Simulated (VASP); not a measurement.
# BAs (m.b) in VASP: single point with PBEsol+D4

Aim: the single point of BAs (m.b) with PBEsol+D4.

Everything below comes from runs of VASP 6.6.1. Logs are shortened: lines on timing, memory, paths and dates and some standing lists are left out, and cuts for length are marked.

**1. The cell of the first run**

The cell holds a slab with vacuum, 2 atoms: a = 3.303 Å, b = 3.303 Å, c = 21.560 Å, α = 90.00°, β = 90.00°, γ = 120.00°.

**2. Single point, PBEsol+D4**

The input, INCAR:

```
SYSTEM = BAs
PREC = Accurate
ENCUT = 420
EDIFF = 1E-6
ISMEAR = 0
SIGMA = 0.04
LREAL = .False.
LASPH = .True.
NELM = 120
ALGO = Normal
ISIF = 2
LWAVE = .False.
LCHARG = .False.
LDIPOL = .True.
IDIPOL = 3
DIPOL = 0.5 0.5 0.652
GGA = PS
IVDW = 13
NBANDS = 11
GGA_COMPAT = .False.
NELMDL = -8
```

The input, KPOINTS:

```
regular mesh
0
Gamma
  12 12 1
  0 0 0
```

The input, POSCAR:

```
BAs
1.0
    3.3030850430      0.0000000000      0.0000000000
   -1.6515425215      2.8605555581      0.0000000000
    0.0000000000      0.0000000000     21.5600000000
B As
1 1
Direct
    0.3333333333      0.6666666667      0.6533370172
    0.0000000000      0.0000000000      0.6506348136
```

Potentials or basis: VASP PAW PBE potentials, release 64 (B, As).

On the command line:

```bash
cat potpaw_PBE.64/B/POTCAR potpaw_PBE.64/As/POTCAR > POTCAR
mpirun -np 1 vasp_std > vasp.out
```

OUTCAR:

```text
SYSTEM = BAs
   PREC = Accurate
   ENCUT = 420
   EDIFF = 1E-6
   ISMEAR = 0
   LREAL = .False.
   LASPH = .True.
   NELM = 120
   ISIF = 2
   GGA = PS
   IVDW = 13
   NELMDL = -8

 ion  position               nearest neighbor table
   1  0.333  0.667  0.653-   2 1.91   2 1.91   2 1.91
   2  0.000  0.000  0.651-   1 1.91   1 1.91   1 1.91

  LATTYP: Found a hexagonal cell.
 ALAT       =     3.3030850430
 C/A-ratio  =     6.5272312760

  Lattice vectors:

 A1 = (   3.3030850430,   0.0000000000,   0.0000000000)
 A2 = (  -1.6515425215,   2.8605555581,   0.0000000000)
 A3 = (   0.0000000000,   0.0000000000,  21.5600000000)

Analysis of symmetry for initial positions (statically):
=====================================================================
 Subroutine PRICEL returns:
 Original cell was already a primitive cell.

 Routine SETGRP: Setting up the symmetry group for a
 hexagonal supercell.

 Subroutine GETGRP returns: Found  6 space group operations
 (whereof  6 operations were pure point group operations)
 out of a pool of 24 trial point group operations.

The static configuration has the point symmetry C_3v.

Analysis of symmetry for dynamics (positions and initial velocities):
=====================================================================
 Subroutine PRICEL returns:
 Original cell was already a primitive cell.

 Routine SETGRP: Setting up the symmetry group for a
 hexagonal supercell.

 Subroutine GETGRP returns: Found  6 space group operations
 (whereof  6 operations were pure point group operations)
 out of a pool of 24 trial point group operations.

The dynamic configuration has the point symmetry C_3v.

 Subroutine INISYM returns: Found  6 space group operations
 (whereof  6 operations are pure point group operations),
 and found     1 'primitive' translations

----------------------------------------------------------------------------------------

                                     Primitive cell

  volume of cell :     203.7131

  direct lattice vectors                    reciprocal lattice vectors
     3.303085043  0.000000000  0.000000000     0.302747276  0.174791221  0.000000000
    -1.651542521  2.860555558  0.000000000     0.000000000  0.349582443  0.000000000
     0.000000000  0.000000000 21.560000000     0.000000000  0.000000000  0.046382189

  length of vectors
     3.303085043  3.303085043 21.560000000     0.349582443  0.349582443  0.046382189

  position of ions in fractional coordinates (direct lattice)
     0.333333333  0.666666667  0.653337017
     0.000000000  0.000000000  0.650634814

  ion indices of the primitive-cell ions
   primitive index   ion index
                 1           1
                 2           2

----------------------------------------------------------------------------------------

 KPOINTS: regular mesh

Automatic generation of k-mesh.
 Grid dimensions read from file:
 generate k-points for:   12   12    1

 Generating k-lattice:

  Cartesian coordinates                     Fractional coordinates (reciprocal lattice)
     0.025228940  0.014565935  0.000000000     0.083333333  0.000000000  0.000000000
     0.000000000  0.029131870  0.000000000     0.000000000  0.083333333  0.000000000
     0.000000000  0.000000000  0.046382189     0.000000000  0.000000000  1.000000000

  Length of vectors
     0.029131870  0.029131870  0.046382189

  Shift w.r.t. Gamma in fractional coordinates (k-lattice)
     0.000000000  0.000000000  0.000000000

 Subroutine IBZKPT returns following result:
 ===========================================

 Found     19 irreducible k-points:

 Following reciprocal coordinates:
            Coordinates               Weight
  0.000000  0.000000  0.000000      1.000000
  0.083333  0.000000  0.000000      6.000000
  0.166667  0.000000  0.000000      6.000000
  0.250000  0.000000  0.000000      6.000000
  0.333333  0.000000  0.000000      6.000000
  0.416667 -0.000000  0.000000      6.000000
[... 11 lines left out ...]
  0.333333  0.250000  0.000000     12.000000
  0.333333  0.333333  0.000000      2.000000
   k-points           NKPTS =     19   k-points in BZ     NKDIM =     19   number of bands    NBANDS=     11
   number of dos      NEDOS =    301   number of ions     NIONS =      2
   total plane-waves  NPLWV =  82944
   dimension x,y,z NGX =    24 NGY =   24 NGZ =  144
   dimension x,y,z NGXF=    48 NGYF=   48 NGZF=  288
   ions per type =               1   1
   NGX,Y,Z   is equivalent  to a cutoff of  12.08, 12.08, 11.10 a.u.
   NGXF,Y,Z  is equivalent  to a cutoff of  24.16, 24.16, 22.21 a.u.
 SYSTEM =  BAs
   PREC   = accura    normal or accurate (medium, high low for compatibility)
   ISTART =      0    job   : 0-new  1-cont  2-samecut
   ICHARG =      2    charge: 1-file 2-atom 10-const
   ISPIN  =      1    spin polarized calculation?
   LNONCOLLINEAR =      F non collinear calculations
   LSORBIT =      F    spin-orbit coupling
   LASPH  =      T    aspherical Exc in radial PAW
   ENCUT  =  420.0 eV  30.87 Ry    5.56 a.u.   5.52  5.52 36.03*2*pi/ulx,y,z
   NELM   =    120;   NELMIN=  2; NELMDL= -8     # of ELM steps
   EDIFF  = 0.1E-05   stopping-criterion for ELM
   LREAL  =      F    real-space projection
   EDIFFG = 0.1E-04   stopping-criterion for IOM
   NSW    =      0    number of steps for IOM
   IBRION =     -1    ionic relax: 0-MD 1-quasi-New 2-CG
   NFREE  =      0    steps in history (QN), initial steepest desc. (CG)
   ISIF   =      2    stress and relaxation
   ISYM   =      2    0-nonsym 1-usesym 2-fastsym
   POTIM  = 0.5000    time-step for ionic-motion
   TEBEG  =    0.0;   TEEND  =   0.0 temperature during run
   PSTRESS=    0.0 pullay stress
   NELECT =       8.0000    total number of electrons
   NUPDOWN=      -1.0000    fix difference up-down
   EMIN   =  10.00;   EMAX   =-10.00  energy-range for DOS
   EFERMI =   0.00;   METHOD = LEGACY
   ISMEAR =     0;   SIGMA  =   0.04  broadening in eV -4-tet -1-fermi 0-gaus
   EFERMI_NEDOS =   21; number of points for ismear=-14 and -15
   IALGO  =     38    algorithm
   IMIX   =      4    mixing-type and parameters
     AMIX     =   0.40;   BMIX     =  1.00
     AMIX_MAG =   1.60;   BMIX_MAG =  1.00
  volume/ion in A,a.u.               =     101.86       687.36
  Fermi-wavevector in a.u.,A,eV,Ry     =   0.556457  1.051552  4.212973  0.309645
  Thomas-Fermi vector in A             =   1.590632
   LORBIT       =      0    0 simple, 1 ext, 2 COOP (PROOUT), +10 PAW based schemes
   GGA     = PS    functional components
   LHFCALC =     F    Hartree Fock is set to
   AEXX    =    0.0000 exact exchange contribution
   IVDW    =    13    specifies the selected vdW correction
   LEPSILON=     F    determine dielectric tensor
   LRPA    =     F    only Hartree local field effects (RPA)
 non-spin polarized calculation
 Gauss-broadening in eV      SIGMA  =   0.04
  energy-cutoff  :      420.00
  volume of cell :      203.71
 maximum number of plane-waves:      4057
 NGX is ok and might be reduce to    24
   NGX = 11   NGY = 11   NGZ = 73

 dipolmoment           0.000000      0.000000     -0.000001 electrons x Angstroem

 number of electron       8.0000001 magnetization

 dipolmoment           0.000000      0.000000      0.003041 electrons x Angstroem

 Free energy of the ion-electron system (eV)
  ---------------------------------------------------
  ext. energy  EPLUGINS =         0.00000000
  ---------------------------------------------------
  free energy    TOTEN  =       -11.20412648 eV

  energy without entropy =      -11.20412648  energy(sigma->0) =      -11.20412648

 E-fermi :  -3.2761     XC(G=0):  -2.0316

 val. band max:       -3.4666520732   @ k =   0.3333   0.3333   0.0000
 cond. band min:      -2.7659970547   @ k =   0.3333   0.3333   0.0000
 fundamental gap:      0.7006550185
 Fermi energy:        -3.2761077791

 k-point     1 :       0.0000    0.0000    0.0000
  band No.  band energies     occupation
      1     -17.6658      2.00000
      2      -7.7141      2.00000
      3      -4.8940      2.00000
      4      -4.8940      2.00000
      5       0.1343      0.00000
      6       1.2111      0.00000
      7       1.2432      0.00000
      8       1.4940      0.00000
      9       1.5887      0.00000
     10       1.5887      0.00000
     11       2.3374      0.00000

 k-point     2 :       0.0833    0.0000    0.0000
  band No.  band energies     occupation
      1     -17.5635      2.00000
      2      -7.5981      2.00000
      3      -5.5309      2.00000
      4      -5.1260      2.00000
      5       0.2552      0.00000
      6       1.0546      0.00000
      7       1.3392      0.00000
      8       1.6143      0.00000
      9       2.0419      0.00000
     10       2.1563      0.00000
     11       2.4601      0.00000

 k-point     3 :       0.1667    0.0000    0.0000
  band No.  band energies     occupation
      1     -17.2597      2.00000
      2      -7.2534      2.00000
      3      -6.9509      2.00000
      4      -5.6592      2.00000
      5       0.5257      0.00000
      6       0.6634      0.00000
      7       1.7044      0.00000
      8       1.9944      0.00000
      9       2.7427      0.00000
     10       2.9987      0.00000
     11       3.1934      0.00000
[... 197 lines left out ...]
 k-point    18 :       0.3333    0.2500    0.0000
  band No.  band energies     occupation
      1     -14.7132      2.00000
      2     -11.4480      2.00000
      3      -9.3728      2.00000
      4      -4.0182      2.00000
      5      -2.2476      0.00000
      6       2.8874      0.00000
      7       3.1731      0.00000
      8       4.4797      0.00000
      9       5.4174      0.00000
     10       6.0170      0.00000
     11       6.2015      0.00000

 k-point    19 :       0.3333    0.3333    0.0000
  band No.  band energies     occupation
      1     -14.5084      2.00000
      2     -11.4833      2.00000
      3      -9.8017      2.00000
      4      -3.4667      2.00000
      5      -2.7660      0.00000
      6       2.8346      0.00000
      7       3.5810      0.00000
      8       5.1912      0.00000
      9       6.0033      0.00000
     10       6.4386      0.00000
     11       7.0960      0.00000

------------------------ aborting loop because EDIFF is reached ----------------------------------------

 vacuum level on the upper side and lower side of the slab       (xc-potential included)        -0.045        -0.091

  DFT-D4 for vdW energy calculation

  Edisp (eV):   -0.15525

  FORCE on cell =-STRESS in cart. coord.  units (eV):
  Direction    XX          YY          ZZ          XY          YZ          ZX
  --------------------------------------------------------------------------------------
  -------------------------------------------------------------------------------------
  Total       2.00845     2.00845    -0.01067     0.00000     0.00000    -0.00000
  in kB      15.79622    15.79622    -0.08389     0.00000     0.00000    -0.00000
  external pressure =       10.50 kB  Pullay stress =        0.00 kB

 VOLUME and BASIS-vectors are now :
 -----------------------------------------------------------------------------
  energy-cutoff  :      420.00
  volume of cell :      203.71
      direct lattice vectors                 reciprocal lattice vectors
     3.303085043  0.000000000  0.000000000     0.302747276  0.174791221  0.000000000
    -1.651542521  2.860555558  0.000000000     0.000000000  0.349582443  0.000000000
     0.000000000  0.000000000 21.560000000     0.000000000  0.000000000  0.046382189

 POSITION                                       TOTAL-FORCE (eV/Angst)
 -----------------------------------------------------------------------------------
     -0.00000      1.90704     14.08595         0.000000      0.000000     -0.060683
      0.00000      0.00000     14.02769        -0.000000      0.000000      0.060683
 -----------------------------------------------------------------------------------
    total drift:                               -0.000000      0.000000      0.000068

  FREE ENERGIE OF THE ION-ELECTRON SYSTEM (eV)
  ---------------------------------------------------
  free  energy   TOTEN  =       -11.3593723457 eV

  energy  without entropy=      -11.3593723457  energy(sigma->0) =      -11.35937235

 vacuum level on the upper side and lower side of the slab         1.335         1.279
```

Wall time 26 s (1 thread of Intel Xeon Platinum 8488C (Sapphire Rapids), shared host); peak memory 0.27 GiB.

Results:

| Quantity | Value |
| --- | --- |
| Free energy | -11.3594 eV |
| Largest force | 0.061 eV/Å |
| Band gap on the k mesh | 0.70 eV, direct |
| Dispersion energy per atom | -0.078 eV |

Forces in eV/Å, atoms in the order of the input:
```
B    0.000  0.000 -0.061
As   0.000  0.000  0.061
```

Caveat: the PAW data sets were made with another functional, which shifts forces and pressure a little.
